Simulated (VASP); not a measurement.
# AgI (F-43m) in VASP: further runs, part 2 of 2

VASP 6.6.1. Earlier steps stand in the parts before.

### Step 3. Relaxation of cell and atoms, r2SCAN, target pressure 10 GPa, at which the enthalpy is minimised

Contents of POSCAR:

```
AgI
1.0
    0.0000000000      3.2886554208      3.2886554208
    3.2886554208      0.0000000000      3.2886554208
    3.2886554208      3.2886554208      0.0000000000
Ag I
1 1
Direct
    0.0000000000      0.0000000000      0.0000000000
    0.7500000000      0.7500000000      0.7500000000
```

Contents of INCAR.step1:

```
ALGO     = Normal         # electronic algorithm
EDIFF    = 1E-5           # SCF threshold, eV
EDIFFG   = -0.005         # ionic threshold
ENCUT    = 550            # plane-wave cutoff, eV
GGA      = PE             # functional
GGA_COMPAT= False        
IBRION   = 2              # ionic algorithm
ISIF     = 3              # what is computed and relaxed
ISMEAR   = 0              # smearing method
LASPH    = True           # aspherical terms in the spheres
LCHARG   = False          # write CHGCAR
LREAL    = False          # projectors in reciprocal space
LWAVE    = True           # write WAVECAR
NELM     = 120            # most SCF steps
NELMIN   = 4            
NSW      = 100            # ionic steps
PREC     = Accurate       # precision mode
SIGMA    = 0.01           # smearing width, eV
```

Contents of INCAR.step2:

```
ALGO     = Normal         # electronic algorithm
EDIFF    = 1E-7           # SCF threshold, eV
EDIFFG   = -0.002         # ionic threshold
ENCUT    = 550            # plane-wave cutoff, eV
GGA_COMPAT= False        
IBRION   = 2              # ionic algorithm
ISIF     = 3              # what is computed and relaxed
ISMEAR   = 0              # smearing method
ISTART   = 1            
LASPH    = True           # aspherical terms in the spheres
LCHARG   = False          # write CHGCAR
LMIXTAU  = True         
LREAL    = False          # projectors in reciprocal space
LWAVE    = False          # write WAVECAR
METAGGA  = R2SCAN         # meta-GGA
NELM     = 120            # most SCF steps
NELMIN   = 4            
NSW      = 100            # ionic steps
PREC     = Accurate       # precision mode
PSTRESS  = 100.0        
SIGMA    = 0.01           # smearing width, eV
```

Contents of KPOINTS:

```
k-points
0
Gamma
  8 8 8
```

Potentials or basis: VASP PAW PBE potentials, release 64 (Ag, I).

Run with:

```console
$ cat potpaw_PBE.64/Ag/POTCAR potpaw_PBE.64/I/POTCAR > POTCAR
$ cp INCAR.step1 INCAR
$ mpirun -np 1 vasp_std > vasp.out
$ cp INCAR.step2 INCAR
$ mpirun -np 1 vasp_std > vasp.out
```

OUTCAR:

```text
EDIFF = 1E-7
   EDIFFG = -0.002
   ENCUT = 550
   IBRION = 2
   ISIF = 3
   ISMEAR = 0
   ISTART = 1
   LASPH = True
   LREAL = False
   METAGGA = R2SCAN
   NELM = 120
   NELMIN = 4
   NSW = 100
   PREC = Accurate
   PSTRESS = 100.0

 ion  position               nearest neighbor table
   1  0.000  0.000  0.000-   2 2.85   2 2.85   2 2.85   2 2.85
   2  0.750  0.750  0.750-   1 2.85   1 2.85   1 2.85   1 2.85

  LATTYP: Found a face centered cubic cell.
 ALAT       =     6.5773108416

  Lattice vectors:

 A1 = (   0.0000000000,   3.2886554208,   3.2886554208)
 A2 = (   3.2886554208,   0.0000000000,   3.2886554208)
 A3 = (   3.2886554208,   3.2886554208,   0.0000000000)

Analysis of symmetry for initial positions (statically):
[... 161 lines left out ...]
 maximum number of plane-waves:      2120
   NGX = 17   NGY = 17   NGZ = 17

--------------------------------------- Ionic step        1  -------------------------------------------

 number of electron      18.0000002 magnetization

 Free energy of the ion-electron system (eV)
  ---------------------------------------------------
  ext. energy  EPLUGINS =         0.00000000
  ---------------------------------------------------
  free energy    TOTEN  =       -46.52583019 eV

  energy without entropy =      -46.52583019  energy(sigma->0) =      -46.52583019

 E-fermi :   2.5148     XC(G=0):  -8.7602

 val. band max:        2.4548788860   @ k =   0.0000   0.0000   0.0000
 cond. band min:       4.2458372369   @ k =   0.0000   0.0000   0.0000
 fundamental gap:      1.7909583509
 Fermi energy:         2.5147937659
[... 966 lines left out ...]
--------------------------------------- Ionic step        6  -------------------------------------------

 number of electron      17.9999998 magnetization

 Free energy of the ion-electron system (eV)
  ---------------------------------------------------
  ext. energy  EPLUGINS =         0.00000000
  ---------------------------------------------------
  free energy    TOTEN  =       -46.20074637 eV

  energy without entropy =      -46.20074637  energy(sigma->0) =      -46.20074637

 E-fermi :   5.0447     XC(G=0):  -9.7878

 val. band max:        4.9587989555   @ k =   0.0000   0.0000   0.0000
 cond. band min:       6.7736209730   @ k =   0.0000   0.0000   0.0000
 fundamental gap:      1.8148220175
 Fermi energy:         5.0447368598
[... 417 lines left out ...]
  energy  without entropy=      -46.2007463717  energy(sigma->0) =      -46.20074637

  enthalpy is  TOTEN    =       -42.5807630879 eV   P V=        3.6199832838

 reached required accuracy - stopping structural energy minimisation
```

OUTCAR.step1:

```text
EDIFF = 1E-5
   EDIFFG = -0.005
   ENCUT = 550
   GGA = PE
   IBRION = 2
   ISIF = 3
   ISMEAR = 0
   LASPH = True
   LREAL = False
[... 853 lines left out ...]
  -------------------------------------------------------------------------------------
  Total        0.0028668      0.0028668      0.0028668      0.0000000      0.0000000      0.0000000
  in kB        0.0633355      0.0633355      0.0633355      0.0000000      0.0000000      0.0000000
  external PRESSURE =       0.0633355 kB  Pullay stress =       0.0000000 kB
[... 17 lines left out ...]
  FREE ENERGIE OF THE ION-ELECTRON SYSTEM (eV)
  ---------------------------------------------------
  free  energy   TOTEN  =        -4.7914981867 eV

  energy  without entropy=       -4.7914981867  energy(sigma->0) =       -4.79149819

 reached required accuracy - stopping structural energy minimisation
```

Wall time 10 min (1 thread of AMD EPYC 7R13 (Zen 3), shared host); peak memory 0.22 GiB.

Results:

* Free energy: -46.2007 eV
* Relaxed volume: 29.00 Å³/atom
* Relaxed cell: a = 4.345 Å, b = 4.345 Å, c = 4.345 Å, α = 60.00°, β = 60.00°, γ = 60.00°
* Space group after relaxing (to 0.1 Å): F-43m (No. 216)
* Energy change on relaxing (the run minimises the enthalpy): +162.5 meV/atom
* Ionic steps: 6
* Pressure after relaxing: 10.0 GPa
* Band gap on the k mesh: 1.81 eV

Step by step:
```tsv
step	energy change (eV)	largest force (eV/Å)	pressure (GPa)	volume (Å³)
1	0.0000	0.0000	-0.12	71.14
2	1.1020	0.0000	24.61	50.42
3	0.3111	0.0000	9.72	58.23
4	0.3259	0.0000	10.02	57.99
5	0.3238	0.0000	9.98	58.02
6	0.3251	0.0000	10.01	58.00
```

Final structure:
```
CELL_PARAMETERS angstrom
0.00000 3.07229 3.07229
3.07229 0.00000 3.07229
3.07229 3.07229 0.00000
ATOMIC_POSITIONS crystal
Ag 0.00000 0.00000 0.00000
I 0.75000 0.75000 0.75000
```

Caveat: the cell is relaxed towards a set pressure, so the run minimises the enthalpy, not the energy; the volume moved by over 15 % at a fixed basis, so the end points are rough; the PAW data sets were made with another functional, which shifts forces and pressure a little; spin-orbit coupling is left out, which moves the levels of the heavy elements.

### Step 4. Relaxation of cell and atoms, r2SCAN, target pressure 15 GPa, at which the enthalpy is minimised

POSCAR is that of step 3.

Contents of INCAR.step1:

```
ALGO = Normal ; EDIFF = 1E-5
EDIFFG = -0.005 ; ENCUT = 550
GGA = PE ; GGA_COMPAT = F
IBRION = 2 ; ISIF = 3
ISMEAR = 0 ; LASPH = T
LCHARG = F ; LREAL = F
LWAVE = T ; NELM = 120
NELMIN = 4 ; NSW = 100
PREC = Accurate ; SIGMA = 0.01
```

Contents of INCAR.step2:

```
ALGO = Normal ; EDIFF = 1E-7
EDIFFG = -0.002 ; ENCUT = 550
GGA_COMPAT = F ; IBRION = 2
ISIF = 3 ; ISMEAR = 0
ISTART = 1 ; LASPH = T
LCHARG = F ; LMIXTAU = T
LREAL = F ; LWAVE = F
METAGGA = R2SCAN ; NELM = 120
NELMIN = 4 ; NSW = 100
PREC = Accurate ; PSTRESS = 150.0
SIGMA = 0.01
```

KPOINTS is that of step 3.

Run with:

```console
$ cat potpaw_PBE.64/Ag/POTCAR potpaw_PBE.64/I/POTCAR > POTCAR
$ cp INCAR.step1 INCAR
$ mpirun -np 1 vasp_std > vasp.out
$ cp INCAR.step2 INCAR
$ mpirun -np 1 vasp_std > vasp.out
```

Run time: 12 min. Hardware: 1 thread of AMD EPYC 7R13 (Zen 3), shared host; peak memory 0.22 GiB.

It converged, with:

| Quantity | Value |
| --- | --- |
| Free energy | -45.9501 eV |
| Relaxed volume | 27.38 Å³/atom |
| Relaxed cell | a = 4.262 Å, b = 4.262 Å, c = 4.262 Å, α = 60.00°, β = 60.00°, γ = 60.00° |
| Space group after relaxing (to 0.1 Å) | F-43m (No. 216) |
| Energy change on relaxing (the run minimises the enthalpy) | +287.9 meV/atom |
| Ionic steps | 7 |
| Pressure after relaxing | 15.0 GPa |
| Band gap on the k mesh | 1.83 eV |

The path:
| step | energy change (eV) | largest force (eV/Å) | pressure (GPa) | volume (Å³) |
| --- | --- | --- | --- | --- |
| 1 | 0.0000 | 0.0000 | -0.12 | 71.14 |
| 2 | 3.2646 | 0.0000 | 61.99 | 41.87 |
| 3 | 0.5026 | 0.0000 | 13.60 | 55.57 |
| 4 | 0.5527 | 0.0000 | 14.57 | 55.00 |
| 5 | 0.5800 | 0.0000 | 15.09 | 54.71 |
| 6 | 0.5698 | 0.0000 | 14.90 | 54.82 |
| 7 | 0.5757 | 0.0000 | 15.01 | 54.75 |

Final structure:
```xyz
2
Lattice="0.0000 3.0139 3.0139 3.0139 0.0000 3.0139 3.0139 3.0139 0.0000" Properties=species:S:1:pos:R:3 pbc="T T T"
Ag    0.0000    0.0000    0.0000
I     4.5209    4.5209    4.5209
```

Levels at points of the mesh, in eV from the valence-band top:
| k point | band 7 | band 8 | band 9 | band 10 | band 11 | band 12 |
| --- | --- | --- | --- | --- | --- | --- |
| (0.00, 0.00, 0.00) | 0.00 | 0.00 | 0.00 | 1.83 | 5.71 | 5.71 |
| (0.50, 0.00, 0.00) | -4.12 | -1.14 | -1.14 | 3.01 | 6.26 | 6.26 |
| (0.50, 0.50, 0.00) | -3.67 | -2.76 | -2.76 | 3.22 | 3.89 | 10.06 |

Caveat: the cell is relaxed towards a set pressure, so the run minimises the enthalpy, not the energy; the volume moved by over 15 % at a fixed basis, so the end points are rough; the PAW data sets were made with another functional, which shifts forces and pressure a little; spin-orbit coupling is left out, which moves the levels of the heavy elements.

### Step 5. The runs side by side

| cell | gap on the mesh (eV) | pressure (GPa) |
| --- | --- | --- |
| relaxed to 7 GPa | 1.80 | 7.0 |
| relaxed to 10 GPa | 1.81 | 10.0 |
| relaxed to 15 GPa | 1.83 | 15.0 |

Alike in all rows: task relaxation of cell and atoms; level r2SCAN; potentials or basis VASP PAW PBE potentials, release 64 (Ag, I); no spin polarisation; k mesh 8 × 8 × 8; cutoff (eV) 550; smearing gaussian 0.01 eV.

Caveats: the cell is relaxed towards a set pressure, so the run minimises the enthalpy, not the energy; the PAW data sets were made with another functional, which shifts forces and pressure a little; spin-orbit coupling is left out, which moves the levels of the heavy elements; the volume moved by over 15 % at a fixed basis, so the end points are rough (at least some runs).

Absolute energies hang on the potentials; compare differences alone.
